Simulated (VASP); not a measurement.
# Na2S (Fm-3m) in VASP: single point with PBE

Aim: the single point of Na2S with PBE.

All numbers are computed with VASP 6.6.1; they aren't measurements. Logs are shortened: lines on timing, memory, paths and dates and some standing lists are left out, and cuts for length are marked.

## Step 1: The cell of the first run

The structure is cubic, space group Fm-3m (No. 225). Conventional cell: a = 6.567 Å, b = 6.567 Å, c = 6.567 Å, α = 90.00°, β = 90.00°, γ = 90.00°. Na (site symmetry -43m) has 4 S at 2.84 Å and 6 Na at 3.28 Å within 3.7 Å. Within 3.7 Å of S (site symmetry m-3m) lie 8 Na at 2.84 Å.

## Step 2: Single point, PBE

INCAR

```
SYSTEM = Na2S
ALGO = Normal ; EDIFF = 1E-6
ENCUT = 500 ; GGA = PE
GGA_COMPAT = .FALSE. ; ISIF = 2
ISMEAR = 0 ; LASPH = .TRUE.
LCHARG = .TRUE. ; LELF = .TRUE.
LREAL = .FALSE. ; LVHAR = .TRUE.
LWAVE = .FALSE. ; NBANDS = 75
NELM = 120 ; PREC = Accurate
SIGMA = 0.01
```

KPOINTS

```
k-points
0
G
  3 3 3
  0 0 0
```

POSCAR

```
Na2S
1.0
   -6.5672503468     -3.2836251734     -3.2836251734
   -3.2836251734     -6.5672503468      3.2836251734
   -6.5672503468      3.2836251734      3.2836251734
Na S
12 6
Direct
    0.2916666667      0.6666666667      0.1250000000
    0.9583333333      0.3333333333      0.1250000000
    0.6250000000      0.0000000000      0.1250000000
    0.4583333333      0.3333333333      0.6250000000
    0.1250000000      1.0000000000      0.6250000000
    0.7916666667      0.6666666667      0.6250000000
    0.5416666667      0.6666666667      0.3750000000
    0.2083333333      0.3333333333      0.3750000000
    0.8750000000      0.0000000000      0.3750000000
    0.7083333333      0.3333333333      0.8750000000
    0.3750000000      0.0000000000      0.8750000000
    0.0416666667      0.6666666667      0.8750000000
    0.6666666667      0.6666666667      0.0000000000
    0.3333333333      0.3333333333      0.0000000000
    0.0000000000      0.0000000000      0.0000000000
    0.8333333333      0.3333333333      0.5000000000
    0.5000000000      1.0000000000      0.5000000000
    0.1666666667      0.6666666667      0.5000000000
```

Potentials or basis: VASP PAW PBE potentials, release 64 (Na_pv, S).

Launch:

```
> cat potpaw_PBE.64/Na_pv/POTCAR potpaw_PBE.64/S/POTCAR > POTCAR
> mpirun -np 1 vasp_std > vasp.out
```

OUTCAR:

```text
SYSTEM = Na2S
   EDIFF = 1E-6
   ENCUT = 500
   GGA = PE
   ISIF = 2
   ISMEAR = 0
   LASPH = .TRUE.
   LREAL = .FALSE.
   NELM = 120
   PREC = Accurate

 ion  position               nearest neighbor table
   1  0.292  0.667  0.125-
   2  0.958  0.333  0.125-
   3  0.625  0.000  0.125-
   4  0.458  0.333  0.625-
   5  0.125  0.000  0.625-
   6  0.792  0.667  0.625-
[... 10 lines left out ...]
  17  0.500  0.000  0.500-
  18  0.167  0.667  0.500-

  LATTYP: Found a base centered monoclinic cell.
 ALAT       =     8.0432061814
 B/A-ratio  =     1.7320508076
 C/A-ratio  =     1.0000000000
 COS(beta)  =    -0.3333333333

  Lattice vectors:

 A1 = (   3.2836251734,  -3.2836251734,   6.5672503468)
 A2 = (   3.2836251734,   6.5672503468,  -3.2836251734)
 A3 = (  -6.5672503468,   3.2836251734,   3.2836251734)

Analysis of symmetry for initial positions (statically):
=====================================================================
 Subroutine PRICEL returns following result:

  LATTYP: Found a face centered cubic cell.
 ALAT       =     6.5672503481

  Lattice vectors:

 A1 = (   3.2836251741,   3.2836251741,   0.0000000000)
 A2 = (   3.2836251731,  -0.0000000003,  -3.2836251734)
 A3 = (  -0.0000000007,   3.2836251727,  -3.2836251734)

   6 primitive cells build up your supercell.

 Routine SETGRP: Setting up the symmetry group for a
 base centered monoclinic supercell.

 Subroutine GETGRP returns: Found  4 space group operations
 (whereof  4 operations were pure point group operations)
 out of a pool of  4 trial point group operations.

The static configuration has the point symmetry C_2h.

Analysis of symmetry for dynamics (positions and initial velocities):
=====================================================================
 Subroutine PRICEL returns following result:

  LATTYP: Found a face centered cubic cell.
 ALAT       =     6.5672503481

  Lattice vectors:

 A1 = (   3.2836251741,   3.2836251741,   0.0000000000)
 A2 = (   3.2836251731,  -0.0000000003,  -3.2836251734)
 A3 = (  -0.0000000007,   3.2836251727,  -3.2836251734)

   6 primitive cells build up your supercell.

 Routine SETGRP: Setting up the symmetry group for a
 base centered monoclinic supercell.

 Subroutine GETGRP returns: Found  4 space group operations
 (whereof  4 operations were pure point group operations)
 out of a pool of  4 trial point group operations.

The dynamic configuration has the point symmetry C_2h.

 Subroutine INISYM returns: Found  4 space group operations
 (whereof  4 operations are pure point group operations),
 and found     6 'primitive' translations

----------------------------------------------------------------------------------------

                                     Primitive cell

  volume of cell :      70.8094

  direct lattice vectors                    reciprocal lattice vectors
     3.283625174  3.283625174  0.000000000     0.152270729  0.152270729  0.152270729
     3.283625173 -0.000000000 -3.283625173     0.152270729 -0.152270729 -0.152270729
    -0.000000001  3.283625173 -3.283625173    -0.152270729  0.152270729 -0.152270729

  length of vectors
     4.643747255  4.643747254  4.643747254     0.263740640  0.263740640  0.263740640

  position of ions in fractional coordinates (direct lattice)
     0.750000000  0.750000000  0.750000000
     0.250000000  0.250000000  0.250000000
     0.000000000  0.000000000  0.000000000

  ion indices of the primitive-cell ions
   primitive index   ion index
                 1           1
                 2           7
                 3          14

----------------------------------------------------------------------------------------

 KPOINTS: k-points

Automatic generation of k-mesh.
 Grid dimensions read from file:
 generate k-points for:    3    3    3

 Generating k-lattice:

  Cartesian coordinates                     Fractional coordinates (reciprocal lattice)
    -0.025378455 -0.008459485 -0.042297425     0.333333333  0.000000000  0.000000000
     0.000000000 -0.033837940  0.033837940     0.000000000  0.333333333  0.000000000
    -0.025378455  0.025378455  0.025378455     0.000000000  0.000000000  0.333333333

  Length of vectors
     0.050046988  0.047854073  0.043956773

  Shift w.r.t. Gamma in fractional coordinates (k-lattice)
     0.000000000  0.000000000  0.000000000

 Subroutine IBZKPT returns following result:
 ===========================================

 Found     10 irreducible k-points:

 Following reciprocal coordinates:
            Coordinates               Weight
  0.000000  0.000000  0.000000      1.000000
  0.333333  0.000000  0.000000      4.000000
  0.000000  0.333333  0.000000      2.000000
 -0.333333  0.333333  0.000000      2.000000
  0.000000  0.000000  0.333333      2.000000
  0.333333  0.000000  0.333333      4.000000
 -0.333333 -0.000000  0.333333      4.000000
  0.000000  0.333333  0.333333      4.000000
 -0.333333  0.333333  0.333333      2.000000
  0.333333 -0.333333  0.333333      2.000000
   k-points           NKPTS =     10   k-points in BZ     NKDIM =     10   number of bands    NBANDS=     75
   number of dos      NEDOS =    301   number of ions     NIONS =     18
   total plane-waves  NPLWV = 216000
   dimension x,y,z NGX =    60 NGY =   60 NGZ =   60
   dimension x,y,z NGXF=   120 NGYF=  120 NGZF=  120
   ions per type =              12   6
   NGX,Y,Z   is equivalent  to a cutoff of  12.40, 12.40, 12.40 a.u.
   NGXF,Y,Z  is equivalent  to a cutoff of  24.80, 24.80, 24.80 a.u.
 SYSTEM =  Na2S
   PREC   = accura    normal or accurate (medium, high low for compatibility)
   ISTART =      0    job   : 0-new  1-cont  2-samecut
   ICHARG =      2    charge: 1-file 2-atom 10-const
   ISPIN  =      1    spin polarized calculation?
   LNONCOLLINEAR =      F non collinear calculations
   LSORBIT =      F    spin-orbit coupling
   LASPH  =      T    aspherical Exc in radial PAW
   ENCUT  =  500.0 eV  36.75 Ry    6.06 a.u.  14.66 14.66 14.66*2*pi/ulx,y,z
   NELM   =    120;   NELMIN=  2; NELMDL= -5     # of ELM steps
   EDIFF  = 0.1E-05   stopping-criterion for ELM
   LREAL  =      F    real-space projection
   EDIFFG = 0.1E-04   stopping-criterion for IOM
   NSW    =      0    number of steps for IOM
   IBRION =     -1    ionic relax: 0-MD 1-quasi-New 2-CG
   NFREE  =      0    steps in history (QN), initial steepest desc. (CG)
   ISIF   =      2    stress and relaxation
   ISYM   =      2    0-nonsym 1-usesym 2-fastsym
   POTIM  = 0.5000    time-step for ionic-motion
   TEBEG  =    0.0;   TEEND  =   0.0 temperature during run
   PSTRESS=    0.0 pullay stress
   NELECT =     120.0000    total number of electrons
   NUPDOWN=      -1.0000    fix difference up-down
   EMIN   =  10.00;   EMAX   =-10.00  energy-range for DOS
   EFERMI =   0.00;   METHOD = LEGACY
   ISMEAR =     0;   SIGMA  =   0.01  broadening in eV -4-tet -1-fermi 0-gaus
   EFERMI_NEDOS =   21; number of points for ismear=-14 and -15
   IALGO  =     38    algorithm
   IMIX   =      4    mixing-type and parameters
     AMIX     =   0.40;   BMIX     =  1.00
     AMIX_MAG =   1.60;   BMIX_MAG =  1.00
  volume/ion in A,a.u.               =      23.60       159.28
  Fermi-wavevector in a.u.,A,eV,Ry     =   1.074124  2.029801 15.697630  1.153743
  Thomas-Fermi vector in A             =   2.209944
   LORBIT       =      0    0 simple, 1 ext, 2 COOP (PROOUT), +10 PAW based schemes
   GGA     = PE    functional components
   LHFCALC =     F    Hartree Fock is set to
   AEXX    =    0.0000 exact exchange contribution
   IVDW    =     0    specifies the selected vdW correction
   LEPSILON=     F    determine dielectric tensor
   LRPA    =     F    only Hartree local field effects (RPA)
 non-spin polarized calculation
 Gauss-broadening in eV      SIGMA  =   0.01
  energy-cutoff  :      500.00
  volume of cell :      424.86
 maximum number of plane-waves:     10793
 NGX is ok and might be reduce to    60
   NGX = 29   NGY = 29   NGZ = 29

 number of electron     119.9999855 magnetization

 Free energy of the ion-electron system (eV)
  ---------------------------------------------------
  ext. energy  EPLUGINS =         0.00000000
  ---------------------------------------------------
  free energy    TOTEN  =       -59.85631052 eV

  energy without entropy =      -59.85631052  energy(sigma->0) =      -59.85631052

 E-fermi :   0.2123     XC(G=0):  -7.7777

 val. band max:        0.1376996107   @ k =   0.0000   0.0000   0.0000
 cond. band min:       2.5840240566   @ k =   0.0000   0.0000   0.0000
 fundamental gap:      2.4463244460
 Fermi energy:         0.2123033795

 k-point     1 :       0.0000    0.0000    0.0000
  band No.  band energies     occupation
      1     -22.1478      2.00000
      2     -22.1478      2.00000
      3     -22.1440      2.00000
      4     -22.1440      2.00000
      5     -22.1395      2.00000
      6     -22.1395      2.00000
[... 64 lines left out ...]
     71       6.5384      0.00000
     72       7.2594      0.00000

 k-point     2 :       0.3333    0.0000    0.0000
  band No.  band energies     occupation
      1     -22.1464      2.00000
      2     -22.1432      2.00000
      3     -22.1419      2.00000
      4     -22.1393      2.00000
      5     -22.1391      2.00000
      6     -22.1372      2.00000
[... 64 lines left out ...]
     71       6.7575      0.00000
     72       7.0988      0.00000

 k-point     3 :       0.0000    0.3333    0.0000
  band No.  band energies     occupation
      1     -22.1536      2.00000
      2     -22.1491      2.00000
      3     -22.1443      2.00000
      4     -22.1392      2.00000
      5     -22.1388      2.00000
      6     -22.1384      2.00000
[... 514 lines left out ...]
     71       6.4400      0.00000
     72       6.7462      0.00000

 k-point    10 :       0.3333   -0.3333    0.3333
  band No.  band energies     occupation
      1     -22.1477      2.00000
      2     -22.1477      2.00000
      3     -22.1376      2.00000
      4     -22.1376      2.00000
      5     -22.1368      2.00000
      6     -22.1362      2.00000
[... 64 lines left out ...]
     71       6.8386      0.00000
     72       6.8386      0.00000
 [bands above 72 left out]

------------------------ aborting loop because EDIFF is reached ----------------------------------------

  FORCE on cell =-STRESS in cart. coord.  units (eV):
  Direction    XX          YY          ZZ          XY          YZ          ZX
  --------------------------------------------------------------------------------------
  -------------------------------------------------------------------------------------
  Total        0.0249517      0.0219551      0.0219551     -0.0002521      0.0035936     -0.0002522
  in kB        0.0940954      0.0827948      0.0827948     -0.0009508      0.0135517     -0.0009509
  external PRESSURE =       0.0865617 kB  Pullay stress =       0.0000000 kB

 VOLUME and BASIS-vectors are now :
 -----------------------------------------------------------------------------
  energy-cutoff  :      500.00
  volume of cell :      424.86
      direct lattice vectors                 reciprocal lattice vectors
    -6.567250347 -3.283625173 -3.283625173    -0.076135365 -0.025378455 -0.126892274
    -3.283625173 -6.567250347  3.283625173     0.000000000 -0.101513820  0.101513820
    -6.567250347  3.283625173  3.283625173    -0.076135365  0.076135365  0.076135365

 POSITION                                       TOTAL-FORCE (eV/Angst)
 -----------------------------------------------------------------------------------
     -4.92544     -4.92544      1.64181        -0.000024      0.000016      0.000016
     -8.20906     -4.92544     -1.64181        -0.000024      0.000016      0.000016
     -4.92544     -1.64181     -1.64181        -0.000024      0.000016      0.000016
     -8.20906     -1.64181      1.64181        -0.000024      0.000016      0.000016
     -4.92544      1.64181      1.64181        -0.000024      0.000016      0.000016
    -11.49269     -4.92544      1.64181        -0.000024      0.000016      0.000016
[... 10 lines left out ...]
     -6.56725      0.00000      0.00000        -0.000000      0.000000      0.000000
     -6.56725     -3.28363      3.28363        -0.000000      0.000000      0.000000
 -----------------------------------------------------------------------------------
    total drift:                               -0.000000      0.000000     -0.000000

  FREE ENERGIE OF THE ION-ELECTRON SYSTEM (eV)
  ---------------------------------------------------
  free  energy   TOTEN  =       -59.8563105203 eV

  energy  without entropy=      -59.8563105203  energy(sigma->0) =      -59.85631052
```

Run time: 4.7 min. Hardware: 1 thread of Intel Xeon Platinum 8375C at 2.90GHz (Ice Lake), shared host; peak memory 0.6 GiB.

What came out:

| Item | Value |
| --- | --- |
| Free energy | -59.8563 eV |
| Pressure | 0.0 GPa |
| Band gap on the k mesh | 2.45 eV |

PBE gaps usually lie below the measured ones, often by a third to a half.
